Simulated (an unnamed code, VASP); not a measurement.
Two plane-wave programs on MnW7S16

```
CELL_PARAMETERS angstrom
6.30640 0.00000 0.00000
-3.15320 5.46150 0.00000
0.00000 0.00000 12.32300
ATOMIC_POSITIONS crystal
Mn 0.16667 0.33333 0.25000
W 0.17059 0.83529 0.25000
W 0.66471 0.32941 0.25000
W 0.66471 0.83529 0.25000
W 0.33338 0.16662 0.75000
W 0.33338 0.66676 0.75000
W 0.83324 0.16662 0.75000
W 0.83333 0.66667 0.75000
S 0.16667 0.33333 0.62316
S 0.16666 0.83333 0.62308
S 0.66667 0.33334 0.62308
S 0.66667 0.83333 0.62308
S 0.33468 0.16532 0.12309
S 0.33468 0.66936 0.12309
S 0.83064 0.16532 0.12309
S 0.83333 0.66667 0.12462
S 0.16667 0.33333 0.87684
S 0.16666 0.83333 0.87692
S 0.66667 0.33334 0.87692
S 0.66667 0.83333 0.87692
S 0.33468 0.16532 0.37691
S 0.33468 0.66936 0.37691
S 0.83064 0.16532 0.37691
S 0.83333 0.66667 0.37538
```

Alike in both runs: task single point; functional PBEsol; k mesh 3 × 3 × 2; occupations gaussian, width 0.05 eV; collinear spin; Hubbard terms Mn d U = 3.5 eV.

|  | VASP | unnamed code |
| --- | --- | --- |
| version | VASP 6.6.1 | unnamed code |
| potentials or method | VASP PAW PBE potentials, release 64 (Mn_pv, W_sv, S) | scalar-relativistic, plane waves, PAW |
| plane-wave cutoff (eV) | 520 | 420 |
| valence electrons in the cell | 207 | 209 |

|  | VASP | unnamed code | unnamed code less VASP |
| --- | --- | --- | --- |
| pressure (GPa) | 0.5 | 0.5 | -0.03 |
| traceless stress, the component that is largest in VASP (GPa) | 0.22 | 0.20 | -0.028 |
| rms of the force components (eV/Å) | 0.011 | 0.003 | -0.0076 |
| net moment per atom (μB) | 0.05 | 0.05 | 0.000 |
| size of the moment on the site where the two differ most (μB) | 3.45 | 3.35 | -0.102 |

VASP's potentials were made for PBE, not for PBEsol. Site moments also hang on the region over which each program counts them. The programs project onto different local orbitals, so the same U acts differently, and such runs can settle in different states. Atom by atom the forces differ by 0.012 eV/Å (rms over components). VASP's potentials hold 207 valence electrons a cell and the unnamed code's 209, so a difference there can come from the potentials and not from the codes. The unnamed code's warnings: filled band counts differ across k points, specified occupation not kept, symmetry narrowed by occupation matrices.

Spin-orbit coupling is off throughout.

Run times:

|  | VASP | unnamed code |
| --- | --- | --- |
| wall time | not given | 130 s |
| run on | 4 cores (one MPI rank each) | 8 threads |
| processor | AMD EPYC 9R45 (Zen 5) | Arm Neoverse V1 |
| launch command | `mpirun -np 4 vasp_std > vasp.out` | `dft run input.yaml --threads 8 --pin off --max-ram 16384MiB --backend cpu --events-out ev --progress --plain --runs-dir out` |

Each time is that of a single run on a shared host, so it is rough. A run may also have computed things that aren't shown. The unnamed code was a development build.
